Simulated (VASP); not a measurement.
Here is a VASP 6.6.1 calculation.

INCAR

```
ALGO = Normal
EDIFF = 1E-6
ENCUT = 650
GGA = PE
GGA_COMPAT = F
ISIF = 2
ISMEAR = -1
LASPH = T
LCHARG = T
LELF = T
LREAL = F
LVHAR = T
LWAVE = F
NBANDS = 30
NELM = 120
PREC = Accurate
SIGMA = 0.1
```

The input KPOINTS:

```
k-points
0
Gamma
  2 3 3
```

Contents of POSCAR:

```
Li3Al
1.0
    7.1132300000     -0.7775140000     -0.6756740000
    0.4925270000      4.6374840000      0.0007200000
   -0.6735170000      0.5943930000      5.4197340000
Al Li
3 9
Direct
    0.0031845918      0.7544914365      0.7791446060
    0.7064245056      0.0826554689      0.7157058187
    0.6150184375      0.5930280351      0.6466116211
    0.0913996302      0.1813828500      1.0005828253
    0.2562131258      0.5665534620      0.1853431606
    0.7986834651      0.3663605928      0.0904337504
    0.9642050382      0.2987111120      0.5379856655
    0.3574659057      0.9301350609      0.8407506201
    0.3021837549      0.4145676648      0.6819312936
    0.6304551344      0.7966382845      0.1646509889
    0.3637466789      0.0489112634      0.3853947366
    1.0073112104      0.8304236884      0.3400157812
```

Potentials or basis: VASP PAW PBE potentials, release 64 (Al, Li_sv).

The run is started by

```bash
$ cat potpaw_PBE.64/Al/POTCAR potpaw_PBE.64/Li_sv/POTCAR > POTCAR
$ mpirun -np 1 vasp_std > vasp.out
```

Problem. Estimate the band gap on the k mesh.

Solution. Zero (bands 18 and 19 overlap by 0.69 eV).

Problem. What does it give for the largest force?

Solution. 1.062 eV/Å.

Problem. Predict the pressure.

Solution. 8.3 GPa.

Forces on the atoms (eV/Å):
```
Al  -0.348 -0.514  0.861
Al  -0.088 -0.096  0.145
Al  -0.055 -0.177 -0.907
Li  -0.290  0.346  0.062
Li   0.483 -0.017  0.245
Li  -0.280  0.175  0.119
Li   0.155  0.035 -0.169
Li  -0.012 -0.283 -0.147
Li  -0.272  0.410  0.281
Li   0.157  0.219  0.292
Li   0.554 -0.172 -0.126
Li  -0.001  0.072 -0.657
```

Caveat: the k points lie up to 0.45 Å⁻¹ apart, too coarse for converged energies and pressures of a metal.

The PBE single point behind this (12 atoms in its input) took 1.8 min (wall time) on one MPI rank of Intel Xeon 8481C. The host was shared with other jobs, which can slow a run.
